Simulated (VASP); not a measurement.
# ZnCd5O6: single point with PBE

The system is ZnCd5O6.

```xyz
12
Lattice="3.3854 -0.0004 0.0001 -0.0004 3.3772 0.0014 0.0013 0.0091 13.8814" Properties=species:S:1:pos:R:3 pbc="T T T"
Zn    1.9484    1.6928    6.9412
Cd    0.0095   -0.0001    0.0005
Cd    1.7057    1.6901    2.3862
Cd    0.0419    0.0035    4.7275
Cd    0.0404    0.0056    9.1541
Cd    1.7052    1.6958   11.4971
O     0.0072    0.0017    2.3718
O     1.6656    1.6922    4.8089
O    -0.3344    0.0047    6.9406
O     1.6643    1.6938    9.0732
O     0.0067    0.0075   11.5097
O     1.7007    1.6884    0.0007
```

```yaml
Program: VASP 6.6.1
Task: single point
Functional: PBE
Potentials_or_basis: VASP PAW PBE potentials, release 64 (Zn, Cd, O)
Cutoff: 520 eV
k_mesh: 6 × 6 × 2
Occupations: gaussian, width 0.2 eV
Spin: no spin polarisation
```

```
Pressure               : 1.2 GPa
Largest force          : 0.057 eV/Å
Band gap on the k mesh : zero (bands 54 and 55 overlap by 0.50 eV)
```

Forces on the atoms (eV/Å):
```
Zn  -0.057  0.000  0.002
Cd   0.000  0.001 -0.003
Cd  -0.001  0.000  0.016
Cd  -0.009  0.000 -0.028
Cd  -0.007 -0.001  0.028
Cd  -0.001  0.000 -0.018
O    0.000  0.000 -0.010
O    0.021  0.000  0.019
O    0.030  0.001 -0.001
O    0.022  0.000 -0.016
O    0.001  0.000  0.011
O    0.000  0.000  0.002
```

Stress tensor (GPa, compression positive):
```
 1.18  0.01 -0.01
 0.01  1.31 -0.05
-0.01 -0.05  1.15
```

Levels at points of the mesh, in eV from the Fermi level:
| k point | band 52 | band 53 | band 54 | band 55 | band 56 | band 57 |
| --- | --- | --- | --- | --- | --- | --- |
| (0.00, 0.00, 0.00) | -1.46 | -1.06 | -0.86 | -0.63 | 1.88 | 2.09 |
| (0.50, 0.00, 0.00) | -0.44 | -0.25 | -0.24 | 4.12 | 4.29 | 4.33 |
| (0.00, 0.50, 0.00) | -0.41 | -0.29 | -0.29 | 4.12 | 4.27 | 4.39 |
| (0.50, 0.50, 0.00) | -2.00 | -1.91 | -1.55 | 3.20 | 3.58 | 4.54 |
| (0.00, 0.00, 0.50) | -1.51 | -1.06 | -0.77 | 0.29 | 0.56 | 3.20 |
| (0.50, 0.00, 0.50) | -0.26 | -0.24 | -0.17 | 4.02 | 4.26 | 4.42 |
| (0.00, 0.50, 0.50) | -0.28 | -0.26 | -0.14 | 4.07 | 4.18 | 4.43 |
| (0.50, 0.50, 0.50) | -2.01 | -1.90 | -1.55 | 3.58 | 3.71 | 3.85 |

Wall time 12 min on 1 thread of Oxide Virtual Turin-like Processor, with other jobs on the host, peak memory 0.45 GiB.

Caveat: semilocal functionals underestimate gaps, and a narrow one can read as zero.
